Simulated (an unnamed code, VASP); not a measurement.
One calculation of BN, two programs

File INCAR:

```
SYSTEM = BN
PREC = Accurate
ENCUT = 520
EDIFF = 1E-6
ISMEAR = 0
SIGMA = 0.05
LREAL = .FALSE.
LASPH = .TRUE.
NELM = 60
ALGO = Normal
ISIF = 2
LWAVE = .FALSE.
LCHARG = .FALSE.
GGA = PE
NBANDS = 36
```

File KPOINTS:

```
regular mesh
0
G
  10 10 2
  0 0 0
```

POSCAR

```
BN
1.0
    1.8130010000     -1.8130010000      0.0000000000
    1.8130010000      0.0000000000     -1.8130010000
    7.6850167019      7.6850167019      7.6850167019
B N
6 6
Direct
    0.6666666667      0.6666666667      0.0589469788
    0.0000000000      0.0000000000      0.8453260982
    0.3333333333      0.3333333333      0.2162228027
    0.6666666667      0.6666666667      0.5307744504
    0.0000000000      0.0000000000      0.3734986266
    0.3333333333      0.3333333333      0.6880502743
    0.6666666667      0.6666666667      0.4128175825
    1.0000000000      1.0000000000      0.2555417586
    0.3333333333      0.3333333333      0.5700934064
    0.6666666667      0.6666666667      0.8846450542
    0.0000000000      0.0000000000      0.7273692303
    0.3333333333      0.3333333333      0.0982659348
```

Input for the unnamed code:

```yaml
crystal:
  lattice:
    - [1.813001, -1.813001, 0.0]
    - [1.813001, 0.0, -1.813001]
    - [7.6850167019, 7.6850167019, 7.6850167019]
  atoms:
    - { symbol: B, position: [0.6666666667, 0.6666666667, 0.0589469788] }
    - { symbol: B, position: [0.0, 0.0, 0.8453260982] }
    - { symbol: B, position: [0.3333333333, 0.3333333333, 0.2162228027] }
    - { symbol: B, position: [0.6666666667, 0.6666666667, 0.5307744504] }
    - { symbol: B, position: [0.0, 0.0, 0.3734986266] }
    - { symbol: B, position: [0.3333333333, 0.3333333333, 0.6880502743] }
    - { symbol: "N", position: [0.6666666667, 0.6666666667, 0.4128175825] }
    - { symbol: "N", position: [1.0, 1.0, 0.2555417586] }
    - { symbol: "N", position: [0.3333333333, 0.3333333333, 0.5700934064] }
    - { symbol: "N", position: [0.6666666667, 0.6666666667, 0.8846450542] }
    - { symbol: "N", position: [0.0, 0.0, 0.7273692303] }
    - { symbol: "N", position: [0.3333333333, 0.3333333333, 0.0982659348] }
basis:
  ecutwfc: 420
kpoints:
  mp_grid: { grid: [10, 10, 2] }
hamiltonian:
  xc: pbe
scf:
  occupations: { method: gaussian, width: 0.05 }
output:
  forces: true
  stress: true
  eigenvalues: true
```

Alike in both runs: task single point; functional PBE; k mesh 10 × 10 × 2; occupations gaussian, width 0.05 eV; no spin polarisation.

|  | VASP | unnamed code |
| --- | --- | --- |
| version | VASP 6.6.1 | unnamed code |
| potentials or method | VASP PAW PBE potentials, release 64 (B, N) | scalar-relativistic, plane waves, PAW |
| plane-wave cutoff (eV) | 520 | 420 |
| valence electrons in the cell | 48 | 48 |

```tsv
	VASP	unnamed code	unnamed code less VASP
gap on the k mesh at the Fermi level (eV)	2.03	2.03	+0.002
least direct gap on the mesh (eV)	3.17	3.16	-0.004
pressure (GPa)	-6.8	-7.0	-0.19
traceless stress, the component that is largest in VASP (GPa)	-4.54	-4.51	+0.026
rms of the force components (eV/Å)	0.676	0.674	-0.0019
```

Atom by atom the forces differ by 0.004 eV/Å (rms over components).

Time and hardware:

- unnamed code: 2.6 s of wall time on 2 threads of an AMD EPYC 7R43 (Zen 3), started by `dft run input.yaml --threads 2 --pin off --max-ram 5120MiB --backend cpu --events-out ev --progress --plain --runs-dir out`.

Each time is that of a single run on a host shared with other jobs, which can slow it. A run may also have computed things that aren't shown. The unnamed code was a development build.
